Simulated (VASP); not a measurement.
# CdS (P6_3mc) in VASP: a series of runs

The runs below take CdS through single point, with PBE.

Program: VASP 6.6.1. These are calculated values, not measurements. Logs are shortened: lines on timing, memory, paths and dates and some standing lists are left out, and cuts for length are marked.

## 1. The cell of the first run

It takes space group P6_3mc (No. 186, hexagonal). The conventional cell has a = 4.109 Å, b = 4.109 Å, c = 6.874 Å, α = 90.00°, β = 90.00°, γ = 120.00°. Cd (site symmetry 3m) has 4 S at 2.52 to 2.58 Å within 3.3 Å. Within 3.3 Å of S (site symmetry 3m) lie 4 Cd at 2.52 to 2.58 Å.

## 2. Single point, PBE

INCAR reads:

```
SYSTEM = CdS
PREC = Accurate
ENCUT = 500
EDIFF = 1E-6
ISMEAR = -1
SIGMA = 0.05
LREAL = .False.
LASPH = .True.
NELM = 120
ALGO = Normal
ISIF = 2
LWAVE = .False.
LCHARG = .True.
GGA = PE
LELF = .True.
LVHAR = .True.
NBANDS = 26
GGA_COMPAT = .False.
```

KPOINTS reads:

```
regular mesh
0
Gamma
  6 6 4
  0 0 0
```

POSCAR reads:

```
CdS
1.0
    4.1085000000      0.0000000000      0.0000000000
   -2.0542500000      3.5580653757      0.0000000000
    0.0000000000      0.0000000000      6.8737883889
Cd S
2 2
Direct
    0.3333333333      0.6666666667      0.0000000000
    0.6666666667      0.3333333333      0.5000000000
    0.3333333333      0.6666666667      0.3750000000
    0.6666666667      0.3333333333      0.8750000000
```

Potentials or basis: VASP PAW PBE potentials, release 64 (Cd, S).

On the command line:

```console
> cat potpaw_PBE.64/Cd/POTCAR potpaw_PBE.64/S/POTCAR > POTCAR
> mpirun -np 1 vasp_std > vasp.out
```

OUTCAR:

```text
SYSTEM = CdS
   PREC = Accurate
   ENCUT = 500
   EDIFF = 1E-6
   ISMEAR = -1
   LREAL = .False.
   LASPH = .True.
   NELM = 120
   ISIF = 2
   GGA = PE

 ion  position               nearest neighbor table
   1  0.333  0.667  0.000-   4 2.52   4 2.52   4 2.52   3 2.58
   2  0.667  0.333  0.500-   3 2.52   3 2.52   3 2.52   4 2.58
   3  0.333  0.667  0.375-   2 2.52   2 2.52   2 2.52   1 2.58
   4  0.667  0.333  0.875-   1 2.52   1 2.52   1 2.52   2 2.58

  LATTYP: Found a hexagonal cell.
 ALAT       =     4.1085000000
 C/A-ratio  =     1.6730652036

  Lattice vectors:

 A1 = (   4.1085000000,   0.0000000000,   0.0000000000)
 A2 = (  -2.0542500000,   3.5580653757,   0.0000000000)
 A3 = (   0.0000000000,   0.0000000000,   6.8737883889)

Analysis of symmetry for initial positions (statically):
=====================================================================
 Subroutine PRICEL returns:
 Original cell was already a primitive cell.

 Routine SETGRP: Setting up the symmetry group for a
 hexagonal supercell.

 Subroutine GETGRP returns: Found 12 space group operations
 (whereof  6 operations were pure point group operations)
 out of a pool of 24 trial point group operations.

The static configuration has the point symmetry C_3v.
 The point group associated with its full space group is C_6v.

Analysis of symmetry for dynamics (positions and initial velocities):
=====================================================================
 Subroutine PRICEL returns:
 Original cell was already a primitive cell.

 Routine SETGRP: Setting up the symmetry group for a
 hexagonal supercell.

 Subroutine GETGRP returns: Found 12 space group operations
 (whereof  6 operations were pure point group operations)
 out of a pool of 24 trial point group operations.

The dynamic configuration has the point symmetry C_3v.
 The point group associated with its full space group is C_6v.

 Subroutine INISYM returns: Found 12 space group operations
 (whereof  6 operations are pure point group operations),
 and found     1 'primitive' translations

----------------------------------------------------------------------------------------

                                     Primitive cell

  volume of cell :     100.4832

  direct lattice vectors                    reciprocal lattice vectors
     4.108500000  0.000000000  0.000000000     0.243397834  0.140525805  0.000000000
    -2.054250000  3.558065376  0.000000000     0.000000000  0.281051609  0.000000000
     0.000000000  0.000000000  6.873788389     0.000000000  0.000000000  0.145480184

  length of vectors
     4.108500000  4.108500004  6.873788389     0.281051610  0.281051609  0.145480184

  position of ions in fractional coordinates (direct lattice)
     0.333333333  0.666666667  0.000000000
     0.666666667  0.333333333  0.500000000
     0.333333333  0.666666667  0.375000000
     0.666666667  0.333333333  0.875000000

  ion indices of the primitive-cell ions
   primitive index   ion index
                 1           1
                 2           2
                 3           3
                 4           4

----------------------------------------------------------------------------------------

 KPOINTS: regular mesh

Automatic generation of k-mesh.
 Grid dimensions read from file:
 generate k-points for:    6    6    4

 Generating k-lattice:

  Cartesian coordinates                     Fractional coordinates (reciprocal lattice)
     0.040566306  0.023420967  0.000000000     0.166666667  0.000000000  0.000000000
     0.000000000  0.046841935  0.000000000     0.000000000  0.166666667  0.000000000
     0.000000000  0.000000000  0.036370046     0.000000000  0.000000000  0.250000000

  Length of vectors
     0.046841935  0.046841935  0.036370046

  Shift w.r.t. Gamma in fractional coordinates (k-lattice)
     0.000000000  0.000000000  0.000000000

 Subroutine IBZKPT returns following result:
 ===========================================

 Found     21 irreducible k-points:

 Following reciprocal coordinates:
            Coordinates               Weight
  0.000000  0.000000  0.000000      1.000000
  0.166667 -0.000000  0.000000      6.000000
  0.333333 -0.000000  0.000000      6.000000
  0.500000  0.000000  0.000000      3.000000
  0.166667  0.166667  0.000000      6.000000
  0.333333  0.166667  0.000000     12.000000
[... 13 lines left out ...]
  0.333333  0.166667  0.500000     12.000000
  0.333333  0.333333  0.500000      2.000000
   k-points           NKPTS =     21   k-points in BZ     NKDIM =     21   number of bands    NBANDS=     26
   number of dos      NEDOS =    301   number of ions     NIONS =      4
   total plane-waves  NPLWV =  45000
   dimension x,y,z NGX =    30 NGY =   30 NGZ =   50
   dimension x,y,z NGXF=    60 NGYF=   60 NGZF=  100
   ions per type =               2   2
   NGX,Y,Z   is equivalent  to a cutoff of  12.14, 12.14, 12.09 a.u.
   NGXF,Y,Z  is equivalent  to a cutoff of  24.28, 24.28, 24.19 a.u.
 SYSTEM =  CdS
   PREC   = accura    normal or accurate (medium, high low for compatibility)
   ISTART =      0    job   : 0-new  1-cont  2-samecut
   ICHARG =      2    charge: 1-file 2-atom 10-const
   ISPIN  =      1    spin polarized calculation?
   LNONCOLLINEAR =      F non collinear calculations
   LSORBIT =      F    spin-orbit coupling
   LASPH  =      T    aspherical Exc in radial PAW
   ENCUT  =  500.0 eV  36.75 Ry    6.06 a.u.   7.49  7.49 12.53*2*pi/ulx,y,z
   NELM   =    120;   NELMIN=  2; NELMDL= -5     # of ELM steps
   EDIFF  = 0.1E-05   stopping-criterion for ELM
   LREAL  =      F    real-space projection
   EDIFFG = 0.1E-04   stopping-criterion for IOM
   NSW    =      0    number of steps for IOM
   IBRION =     -1    ionic relax: 0-MD 1-quasi-New 2-CG
   NFREE  =      0    steps in history (QN), initial steepest desc. (CG)
   ISIF   =      2    stress and relaxation
   ISYM   =      2    0-nonsym 1-usesym 2-fastsym
   POTIM  = 0.5000    time-step for ionic-motion
   TEBEG  =    0.0;   TEEND  =   0.0 temperature during run
   PSTRESS=    0.0 pullay stress
   NELECT =      36.0000    total number of electrons
   NUPDOWN=      -1.0000    fix difference up-down
   EMIN   =  10.00;   EMAX   =-10.00  energy-range for DOS
   EFERMI =   0.00;   METHOD = LEGACY
   ISMEAR =    -1;   SIGMA  =   0.05  broadening in eV -4-tet -1-fermi 0-gaus
   EFERMI_NEDOS =   21; number of points for ismear=-14 and -15
   IALGO  =     38    algorithm
   IMIX   =      4    mixing-type and parameters
     AMIX     =   0.40;   BMIX     =  1.00
     AMIX_MAG =   1.60;   BMIX_MAG =  1.00
  volume/ion in A,a.u.               =      25.12       169.52
  Fermi-wavevector in a.u.,A,eV,Ry     =   1.162727  2.197236 18.394190  1.351935
  Thomas-Fermi vector in A             =   2.299285
   LORBIT       =      0    0 simple, 1 ext, 2 COOP (PROOUT), +10 PAW based schemes
   GGA     = PE    functional components
   LHFCALC =     F    Hartree Fock is set to
   AEXX    =    0.0000 exact exchange contribution
   IVDW    =     0    specifies the selected vdW correction
   LEPSILON=     F    determine dielectric tensor
   LRPA    =     F    only Hartree local field effects (RPA)
 non-spin polarized calculation
  energy-cutoff  :      500.00
  volume of cell :      100.48
 maximum number of plane-waves:      2579
 NGX is ok and might be reduce to    30

 number of electron      35.9999993 magnetization

 Free energy of the ion-electron system (eV)
  ---------------------------------------------------
  ext. energy  EPLUGINS =         0.00000000
  ---------------------------------------------------
  free energy    TOTEN  =       -12.25360344 eV

  energy without entropy =      -12.25360315  energy(sigma->0) =      -12.25360330

 E-fermi :   1.8386     XC(G=0):  -9.0863

 val. band max:        1.2373959951   @ k =   0.0000   0.0000   0.0000
 cond. band min:       2.3901550749   @ k =   0.0000   0.0000   0.0000
 fundamental gap:      1.1527590798
 Fermi energy:         1.8386076571

 k-point     1 :       0.0000    0.0000    0.0000
  band No.  band energies     occupation
      1     -11.0908      2.00000
      2     -10.6931      2.00000
      3      -6.4628      2.00000
      4      -6.4628      2.00000
      5      -6.4494      2.00000
      6      -6.3873      2.00000
[... 18 lines left out ...]
     25       8.8488      0.00000
     26       8.8488      0.00000

 k-point     2 :       0.1667   -0.0000    0.0000
  band No.  band energies     occupation
      1     -10.9955      2.00000
      2     -10.6482      2.00000
      3      -6.4237      2.00000
      4      -6.4200      2.00000
      5      -6.3879      2.00000
      6      -6.3348      2.00000
[... 18 lines left out ...]
     25       8.6684      0.00000
     26       9.4243      0.00000

 k-point     3 :       0.3333   -0.0000    0.0000
  band No.  band energies     occupation
      1     -10.7911      2.00000
      2     -10.5708      2.00000
      3      -6.3681      2.00000
      4      -6.3631      2.00000
      5      -6.2343      2.00000
      6      -6.2246      2.00000
[... 18 lines left out ...]
     25       9.4582      0.00000
     26      10.0199      0.00000

 k-point     4 :       0.5000    0.0000    0.0000
  band No.  band energies     occupation
      1     -10.6723      2.00000
      2     -10.5486      2.00000
      3      -6.3543      2.00000
      4      -6.3443      2.00000
      5      -6.1743      2.00000
      6      -6.1516      2.00000
[... 18 lines left out ...]
     25       9.3773      0.00000
     26      11.4578      0.00000

 k-point     5 :       0.1667    0.1667    0.0000
  band No.  band energies     occupation
      1     -10.8450      2.00000
      2     -10.5880      2.00000
      3      -6.3878      2.00000
      4      -6.3614      2.00000
      5      -6.2680      2.00000
      6      -6.2663      2.00000
[... 18 lines left out ...]
     25       9.2479      0.00000
     26       9.6818      0.00000

 k-point     6 :       0.3333    0.1667    0.0000
  band No.  band energies     occupation
      1     -10.6737      2.00000
      2     -10.5493      2.00000
      3      -6.3765      2.00000
      4      -6.3043      2.00000
      5      -6.1866      2.00000
      6      -6.1696      2.00000
[... 340 lines left out ...]
 k-point    18 :       0.5000    0.0000    0.5000
  band No.  band energies     occupation
      1     -10.6028      2.00000
      2     -10.6028      2.00000
      3      -6.3190      2.00000
      4      -6.3190      2.00000
      5      -6.2560      2.00000
      6      -6.2560      2.00000
[... 18 lines left out ...]
     25       9.6380      0.00000
     26       9.6380      0.00000

 k-point    19 :       0.1667    0.1667    0.5000
  band No.  band energies     occupation
      1     -10.7103      2.00000
      2     -10.7103      2.00000
      3      -6.3327      2.00000
      4      -6.3327      2.00000
      5      -6.3049      2.00000
      6      -6.3049      2.00000
[... 18 lines left out ...]
     25       9.2523      0.00000
     26       9.2523      0.00000

 k-point    20 :       0.3333    0.1667    0.5000
  band No.  band energies     occupation
      1     -10.6038      2.00000
      2     -10.6038      2.00000
      3      -6.2943      2.00000
      4      -6.2943      2.00000
      5      -6.2621      2.00000
      6      -6.2621      2.00000
[... 18 lines left out ...]
     25       9.7245      0.00000
     26       9.7245      0.00000

 k-point    21 :       0.3333    0.3333    0.5000
  band No.  band energies     occupation
      1     -10.5696      2.00000
      2     -10.5696      2.00000
      3      -6.2691      2.00000
      4      -6.2691      2.00000
      5      -6.2531      2.00000
      6      -6.2531      2.00000
[... 18 lines left out ...]
     25      10.5558      0.00000
     26      10.5558      0.00000

------------------------ aborting loop because EDIFF is reached ----------------------------------------

  FORCE on cell =-STRESS in cart. coord.  units (eV):
  Direction    XX          YY          ZZ          XY          YZ          ZX
  --------------------------------------------------------------------------------------
  -------------------------------------------------------------------------------------
  Total        2.0550784      2.0550784      0.4900817      0.0000000      0.0000000      0.0000000
  in kB       32.7676737     32.7676737      7.8142215      0.0000000      0.0000000      0.0000000
  external PRESSURE =      24.4498563 kB  Pullay stress =       0.0000000 kB

 VOLUME and BASIS-vectors are now :
 -----------------------------------------------------------------------------
  energy-cutoff  :      500.00
  volume of cell :      100.48
      direct lattice vectors                 reciprocal lattice vectors
     4.108500000  0.000000000  0.000000000     0.243397834  0.140525805  0.000000000
    -2.054250000  3.558065376  0.000000000     0.000000000  0.281051609  0.000000000
     0.000000000  0.000000000  6.873788389     0.000000000  0.000000000  0.145480184

 POSITION                                       TOTAL-FORCE (eV/Angst)
 -----------------------------------------------------------------------------------
     -0.00000      2.37204      0.00000         0.000000      0.000000      0.157113
      2.05425      1.18602      3.43689        -0.000000      0.000000      0.157113
     -0.00000      2.37204      2.57767         0.000000      0.000000     -0.157113
      2.05425      1.18602      6.01456        -0.000000     -0.000000     -0.157113
 -----------------------------------------------------------------------------------
    total drift:                               -0.000000      0.000000      0.000166

  FREE ENERGIE OF THE ION-ELECTRON SYSTEM (eV)
  ---------------------------------------------------
  free  energy   TOTEN  =       -12.2536034426 eV

  energy  without entropy=      -12.2536031529  energy(sigma->0) =      -12.25360330
```

It took 40 s on 1 thread of Intel Xeon (Emerald Rapids), shared host; peak memory 0.22 GiB.

What came out:

- Free energy: -12.2536 eV
- Pressure: 2.4 GPa
- Largest force: 0.157 eV/Å
- Band gap on the k mesh: 1.15 eV

Forces in eV/Å, atoms in the order of the input:
```
Cd   0.000  0.000  0.157
Cd   0.000  0.000  0.157
S    0.000  0.000 -0.157
S    0.000  0.000 -0.157
```

## 3. Single point, PBE

INCAR reads:

```
PREC = Accurate ; ENCUT = 500
EDIFF = 1E-6 ; ISMEAR = -1
SIGMA = 0.05 ; LREAL = F
LASPH = T ; NELM = 120
ALGO = Normal ; ISIF = 2
LWAVE = F ; LCHARG = T
GGA = PE ; LELF = T
LVHAR = T ; NBANDS = 26
GGA_COMPAT = F
```

KPOINTS reads:

```
Automatic mesh
0
Gamma
  6 6 4
```

POSCAR reads:

```
CdS
1.0
    4.1638333333      0.0000000000      0.0000000000
   -2.0819166667      3.6059854481      0.0000000000
    0.0000000000      0.0000000000      6.6923102394
Cd S
2 2
Direct
    0.3333333333      0.6666666667      0.0000000000
    0.6666666667      0.3333333333      0.5000000000
    0.3333333333      0.6666666667      0.3750000000
    0.6666666667      0.3333333333      0.8750000000
```

Potentials or basis: VASP PAW PBE potentials, release 64 (Cd, S).

On the command line:

```console
> cat potpaw_PBE.64/Cd/POTCAR potpaw_PBE.64/S/POTCAR > POTCAR
> mpirun -np 1 vasp_std > vasp.out
```

Wall time 65 s (1 thread of Intel Xeon (Emerald Rapids), shared host); peak memory 0.21 GiB.

It converged, with:

| Quantity | Value |
| --- | --- |
| Free energy | -12.2605 eV |
| Pressure | 2.4 GPa |
| Largest force | 0.154 eV/Å |
| Band gap on the k mesh | 1.21 eV |

Forces on the atoms (eV/Å):
```
Cd   0.000  0.000 -0.154
Cd   0.000  0.000 -0.154
S    0.000  0.000  0.154
S    0.000  0.000  0.154
```

Stress tensor (GPa, compression positive):
```
1.85 0.00 0.00
0.00 1.85 0.00
0.00 0.00 3.60
```

Levels at points of the mesh, in eV from the valence-band top:
```tsv
k point	band 16	band 17	band 18	band 19	band 20	band 21
(0.00, 0.00, 0.00)	-0.02	0.00	0.00	1.21	2.75	6.44
(0.50, 0.00, 0.00)	-1.86	-1.27	-0.71	3.73	3.86	5.16
(0.00, 0.00, 0.50)	-0.40	-0.40	-0.40	2.84	2.84	6.25
(0.50, 0.00, 0.50)	-1.32	-1.28	-1.28	3.50	3.50	5.41
```

As with any semilocal functional, this PBE gap is likely too small.
